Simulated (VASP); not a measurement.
A run of VASP 6.6.1 is set up as follows.

The input INCAR:

```
PREC     = Accurate       # precision mode
ENCUT    = 500            # plane-wave cutoff, eV
EDIFF    = 1E-6           # SCF threshold, eV
ISMEAR   = 0              # smearing method
SIGMA    = 0.2            # smearing width, eV
LREAL    = F              # projectors in reciprocal space
LASPH    = T              # aspherical terms in the spheres
NELM     = 200            # most SCF steps
ALGO     = Normal         # electronic algorithm
ISIF     = 2              # what is computed and relaxed
LWAVE    = F              # write WAVECAR
LCHARG   = F              # write CHGCAR
GGA      = PE             # functional
NBANDS   = 26             # bands
GGA_COMPAT= F            
LMAXMIX  = 6              # l up to which the mixer works
```

The input KPOINTS:

```
Automatic mesh
0
Gamma
  3 3 3
```

POSCAR

```
TmI4
1.0
    6.7900623962      0.0000000000      0.0000000000
   -3.3950311981      5.8803665284      0.0000000000
    0.0000000000      0.0000000000      5.8677989663
Tm I
1 4
Direct
    0.0000000000      0.0000000000      0.5000000000
    0.5000000000      0.0000000000      0.5000000000
    0.0000000000      0.5000000000      0.5000000000
    0.5000000000      0.5000000000      0.5000000000
    0.0000000000      0.0000000000      0.0000000000
```

Potentials or basis: VASP PAW PBE potentials, release 64 (Tm_3, I), 4f in core.

The run is started by

```bash
$ cat potpaw_PBE.64/Tm_3/POTCAR potpaw_PBE.64/I/POTCAR > POTCAR
$ mpirun -np 1 vasp_std > vasp.out
```

Task: What does it give for the pressure?

Result: 0.1 GPa.

Task: Predict the band gap on the k mesh.

Result: Zero (an odd number of electrons rules out a gap without spin polarisation).

Caveat: spin-orbit coupling is left out, which moves the levels of the heavy elements; the 4f electrons are frozen in the core, so they carry no moment and show no levels; an odd number of electrons without spin polarisation forces a metal; a magnetic or distorted state may lie lower; the run has no spin polarisation. Spin polarisation is off, so any magnetic state and its effect on volume and gap are missing.

Time and hardware: the PBE single point behind this (5 atoms in its input) took 34 s on one MPI rank of AMD EPYC 9R45 (Zen 5). The host was shared with other jobs, which can slow a run.
